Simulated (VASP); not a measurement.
# SnTe (Fm-3m) in VASP: a series of runs, part 2 of 2

VASP 6.6.1.

**3. Single point, HSE06**

This run uses another cell than the first one, of 31.28 Å³/atom.

POSCAR reads:

```
SnTe
1.0
    0.0000000000      3.1508500000      3.1508500000
    3.1508500000      0.0000000000      3.1508500000
    3.1508500000      3.1508500000      0.0000000000
Te Sn
1 1
Direct
    0.5000000000      0.5000000000      0.5000000000
    0.0000000000      0.0000000000      0.0000000000
```

INCAR.step1 reads:

```
SYSTEM = SnTe
ALGO = Normal ; EDIFF = 1E-5
ENCUT = 520 ; GGA = PE
ISIF = 2 ; ISMEAR = -1
LASPH = .True. ; LCHARG = .False.
LREAL = .False. ; LWAVE = .True.
NBANDS = 17 ; NELM = 80
PREC = Accurate ; SIGMA = 0.05
```

INCAR.step2 reads:

```
SYSTEM = SnTe
ALGO = Normal ; EDIFF = 1E-6
ENCUT = 520 ; GGA = PE
HFSCREEN = 0.2079 ; ISIF = 2
ISMEAR = -1 ; ISTART = 1
LASPH = .True. ; LCHARG = .False.
LHFCALC = .True. ; LREAL = .False.
LWAVE = .False. ; NBANDS = 17
NELM = 80 ; PREC = Accurate
PRECFOCK = Normal ; SIGMA = 0.05
```

KPOINTS reads:

```
k-points
0
Gamma
  4 4 4
  0 0 0
```

Potentials or basis: VASP PAW PBE potentials, release 64 (Te, Sn_d).

Started as:

```bash
$ cat potpaw_PBE.64/Te/POTCAR potpaw_PBE.64/Sn_d/POTCAR > POTCAR
$ cp INCAR.step1 INCAR
$ mpirun -np 1 vasp_std > vasp.out
$ cp INCAR.step2 INCAR
$ mpirun -np 1 vasp_std > vasp.out
```

OUTCAR:

```text
SYSTEM = SnTe
   EDIFF = 1E-6
   ENCUT = 520
   GGA = PE
   HFSCREEN = 0.2079
   ISIF = 2
   ISMEAR = -1
   ISTART = 1
   LASPH = .True.
   LHFCALC = .True.
   LREAL = .False.
   NELM = 80
   PREC = Accurate
   PRECFOCK = Normal

 ion  position               nearest neighbor table
   1  0.500  0.500  0.500-   2 3.15   2 3.15   2 3.15   2 3.15   2 3.15   2 3.15
   2  0.000  0.000  0.000-   1 3.15   1 3.15   1 3.15   1 3.15   1 3.15   1 3.15

  LATTYP: Found a face centered cubic cell.
 ALAT       =     6.3017000000

  Lattice vectors:

 A1 = (   0.0000000000,   3.1508500000,   3.1508500000)
 A2 = (   3.1508500000,   0.0000000000,   3.1508500000)
 A3 = (   3.1508500000,   3.1508500000,   0.0000000000)

Analysis of symmetry for initial positions (statically):
=====================================================================
 Subroutine PRICEL returns:
 Original cell was already a primitive cell.

 Routine SETGRP: Setting up the symmetry group for a
 face centered cubic supercell.

 Subroutine GETGRP returns: Found 48 space group operations
 (whereof 48 operations were pure point group operations)
[... 151 lines left out ...]
  free energy    TOTEN  =        -9.02162153 eV

  energy without entropy =       -9.01295502  energy(sigma->0) =       -9.01728828

 E-fermi :   6.9768     XC(G=0):  -7.9306

 val. band max:        6.9703606568   @ k =   0.5000   0.0000   0.0000
 cond. band min:       6.9833489301   @ k =   0.5000   0.0000   0.0000
 fundamental gap:      0.0129882732
 Fermi energy:         6.9768056875

 k-point     1 :       0.0000    0.0000    0.0000
  band No.  band energies     occupation
      1     -17.4790      2.00000
      2     -17.4790      2.00000
      3     -17.4659      2.00000
      4     -17.4659      2.00000
      5     -17.4659      2.00000
      6      -7.4237      2.00000
[... 137 lines left out ...]
      4     -17.4626      2.00000
      5     -17.4549      2.00000
      6      -5.5291      2.00000
[... 9 lines left out ...]
     16      17.8581      0.00000
     17      18.5444      0.00000

------------------------ aborting loop because EDIFF is reached ----------------------------------------

  FORCE on cell =-STRESS in cart. coord.  units (eV):
  Direction    XX          YY          ZZ          XY          YZ          ZX
  --------------------------------------------------------------------------------------
  -------------------------------------------------------------------------------------
  Total        0.2538130      0.2538130      0.2538130      0.0000000     -0.0000000      0.0000000
  in kB        6.4999695      6.4999695      6.4999695      0.0000000     -0.0000000      0.0000000
  external PRESSURE =       6.4999695 kB  Pullay stress =       0.0000000 kB

 VOLUME and BASIS-vectors are now :
 -----------------------------------------------------------------------------
  energy-cutoff  :      520.00
  volume of cell :       62.56
      direct lattice vectors                 reciprocal lattice vectors
     0.000000000  3.150850000  3.150850000    -0.158687338  0.158687338  0.158687338
     3.150850000  0.000000000  3.150850000     0.158687338 -0.158687338  0.158687338
     3.150850000  3.150850000  0.000000000     0.158687338  0.158687338 -0.158687338

 POSITION                                       TOTAL-FORCE (eV/Angst)
 -----------------------------------------------------------------------------------
      3.15085      3.15085      3.15085        -0.000000     -0.000000     -0.000000
      0.00000      0.00000      0.00000         0.000000      0.000000      0.000000
 -----------------------------------------------------------------------------------
    total drift:                                0.000000      0.000002      0.000001

  FREE ENERGIE OF THE ION-ELECTRON SYSTEM (eV)
  ---------------------------------------------------
  free  energy   TOTEN  =        -9.0216215330 eV

  energy  without entropy=       -9.0129550246  energy(sigma->0) =       -9.01728828
```

Run time: 16 min. Hardware: 1 thread of Intel Xeon Platinum 8488C (Sapphire Rapids), shared host; peak memory 0.32 GiB.

What came out:

- Free energy: -9.0216 eV
- Pressure: 0.6 GPa
- Band gap on the k mesh: 0.01 eV

Levels at points of the mesh, in eV from the valence-band top:
| k point | band 7 | band 8 | band 9 | band 10 | band 11 | band 12 | band 13 | band 14 |
| --- | --- | --- | --- | --- | --- | --- | --- | --- |
| (0.00, 0.00, 0.00) | -5.21 | -2.67 | -2.67 | -2.67 | 3.76 | 3.76 | 3.76 | 5.03 |
| (0.50, 0.00, 0.00) | -9.48 | -2.32 | -2.32 | 0.00 | 0.01 | 0.42 | 0.42 | 8.27 |
| (0.50, 0.50, 0.00) | -7.27 | -6.50 | -4.44 | -4.44 | 2.28 | 5.47 | 5.47 | 7.05 |

Caveat: the k points lie up to 0.43 Å⁻¹ apart; the PAW data sets were made with another functional, which shifts forces and pressure a little; spin-orbit coupling is left out, which moves the levels of the heavy elements.

**4. Single point, PBEsol-based global hybrid with 25 % exact exchange**

This run uses another cell than the first one, of 29.40 Å³/atom.

POSCAR reads:

```
SnTe
1.0
    0.0000000000      3.0865288906      3.0865288906
    3.0865288906      0.0000000000      3.0865288906
    3.0865288906      3.0865288906      0.0000000000
Te Sn
1 1
Direct
    0.5000000000      0.5000000000      0.5000000000
    0.0000000000      0.0000000000      0.0000000000
```

INCAR.step1 reads:

```
SYSTEM = SnTe
PREC = Accurate ; ENCUT = 520
EDIFF = 1E-5 ; ISMEAR = -1
SIGMA = 0.05 ; LREAL = .FALSE.
LASPH = .TRUE. ; NELM = 60
ALGO = Normal ; ISIF = 2
LWAVE = .TRUE. ; LCHARG = .FALSE.
NBANDS = 17 ; GGA = PE
```

INCAR.step2 reads:

```
SYSTEM = SnTe
PREC = Accurate ; ENCUT = 520
EDIFF = 1E-6 ; ISMEAR = -1
SIGMA = 0.05 ; LREAL = .FALSE.
LASPH = .TRUE. ; NELM = 60
ALGO = Normal ; ISIF = 2
LWAVE = .FALSE. ; LCHARG = .FALSE.
GGA = PS ; LHFCALC = .TRUE.
AEXX = 0.25 ; PRECFOCK = Normal
NBANDS = 17 ; ISTART = 1
```

KPOINTS reads:

```
Automatic mesh
0
G
  4 4 4
  0 0 0
```

Started as:

```bash
$ cat potpaw_PBE.64/Te/POTCAR potpaw_PBE.64/Sn_d/POTCAR > POTCAR
$ cp INCAR.step1 INCAR
$ mpirun -np 1 vasp_std > vasp.out
$ cp INCAR.step2 INCAR
$ mpirun -np 1 vasp_std > vasp.out
```

Wall time 24 min (1 thread of AMD EPYC 7R43 (Zen 3), shared host); peak memory 0.17 GiB.

It converged, with:

| Item | Value |
| --- | --- |
| Free energy | -10.5948 eV |
| Pressure | 1.4 GPa |
| Band gap on the k mesh | 0.90 eV |

Levels at points of the mesh, in eV from the valence-band top:
| k point | band 7 | band 8 | band 9 | band 10 | band 11 | band 12 | band 13 | band 14 |
| --- | --- | --- | --- | --- | --- | --- | --- | --- |
| (0.00, 0.00, 0.00) | -4.96 | -2.81 | -2.81 | -2.81 | 4.67 | 4.67 | 4.67 | 5.69 |
| (0.50, 0.00, 0.00) | -9.92 | -2.41 | -2.41 | 0.00 | 0.90 | 1.02 | 1.02 | 9.20 |
| (0.50, 0.50, 0.00) | -7.37 | -7.03 | -4.76 | -4.76 | 2.74 | 6.59 | 6.59 | 8.34 |

Caveat: the k points lie up to 0.44 Å⁻¹ apart; the PAW data sets were made with another functional, which shifts forces and pressure a little; spin-orbit coupling is left out, which moves the levels of the heavy elements. A k mesh can miss the band edges.

**5. Single point, PBEsol-based global hybrid with 25 % exact exchange**

This run uses another cell than the first one, of 30.03 Å³/atom.

POSCAR reads:

```
SnTe
1.0
    0.0000000000      3.1082657258      3.1082657258
    3.1082657258      0.0000000000      3.1082657258
    3.1082657258      3.1082657258      0.0000000000
Te Sn
1 1
Direct
    0.5000000000      0.5000000000      0.5000000000
    0.0000000000      0.0000000000      0.0000000000
```

INCAR.step1 reads:

```
SYSTEM = SnTe
ALGO = Normal
EDIFF = 1E-5
ENCUT = 520
GGA = PE
ISIF = 2
ISMEAR = -1
LASPH = .TRUE.
LCHARG = .FALSE.
LREAL = .FALSE.
LWAVE = .TRUE.
NBANDS = 17
NELM = 60
PREC = Accurate
SIGMA = 0.05
```

INCAR.step2 reads:

```
SYSTEM = SnTe
AEXX = 0.25
ALGO = Normal
EDIFF = 1E-6
ENCUT = 520
GGA = PS
ISIF = 2
ISMEAR = -1
ISTART = 1
LASPH = .TRUE.
LCHARG = .FALSE.
LHFCALC = .TRUE.
LREAL = .FALSE.
LWAVE = .FALSE.
NBANDS = 17
NELM = 60
PREC = Accurate
PRECFOCK = Normal
SIGMA = 0.05
```

KPOINTS reads:

```
k-points
0
G
  4 4 4
  0 0 0
```

Started as:

```bash
$ cat potpaw_PBE.64/Te/POTCAR potpaw_PBE.64/Sn_d/POTCAR > POTCAR
$ cp INCAR.step1 INCAR
$ mpirun -np 1 vasp_std > vasp.out
$ cp INCAR.step2 INCAR
$ mpirun -np 1 vasp_std > vasp.out
```

It took 18 min on 1 thread of AMD EPYC 7R43 (Zen 3), shared host; peak memory 0.17 GiB.

It converged, with:

```
Free energy            : -10.6014 eV
Pressure               : 0.2 GPa
Band gap on the k mesh : 0.81 eV
```

Levels at points of the mesh, in eV from the valence-band top:
```csv
k point,band 6,band 7,band 8,band 9,band 10,band 11,band 12,band 13,band 14,band 15
"(0.00, 0.00, 0.00)",-14.79,-5.08,-2.77,-2.77,-2.77,4.60,4.60,4.60,5.70,5.70
"(0.50, 0.00, 0.00)",-13.22,-9.80,-2.38,-2.38,0.00,0.81,1.04,1.04,9.11,10.22
"(0.50, 0.50, 0.00)",-12.83,-7.37,-6.88,-4.67,-4.67,2.81,6.46,6.46,8.14,10.46
```

Caveat: the k points lie up to 0.44 Å⁻¹ apart; the PAW data sets were made with another functional, which shifts forces and pressure a little; spin-orbit coupling is left out, which moves the levels of the heavy elements. A k mesh can miss the band edges.

**6. The runs side by side**

```csv
level,cell,screening parameter,gap on the mesh (eV),pressure (GPa)
HSE06,"a = 4.426 Å, angles 60.0°, 2 atoms",0.2079 1/Å,0.10,1.4
HSE06,"a = 4.456 Å, angles 60.0°, 2 atoms",0.2079 1/Å,0.01,0.6
PBEsol-based global hybrid with 25 % exact exchange,"a = 4.365 Å, angles 60.0°, 2 atoms",-,0.90,1.4
PBEsol-based global hybrid with 25 % exact exchange,"a = 4.396 Å, angles 60.0°, 2 atoms",-,0.81,0.2
```

Alike in all rows: task single point; potentials or basis VASP PAW PBE potentials, release 64 (Te, Sn_d); no spin polarisation; k mesh 4 × 4 × 4; cutoff (eV) 520; smearing fermi-dirac 0.05 eV.

Caveats: all runs use coarse meshes; the PAW data sets were made with another functional, which shifts forces and pressure a little; spin-orbit coupling is left out, which moves the levels of the heavy elements.

Absolute energies hang on the potentials; compare differences alone.
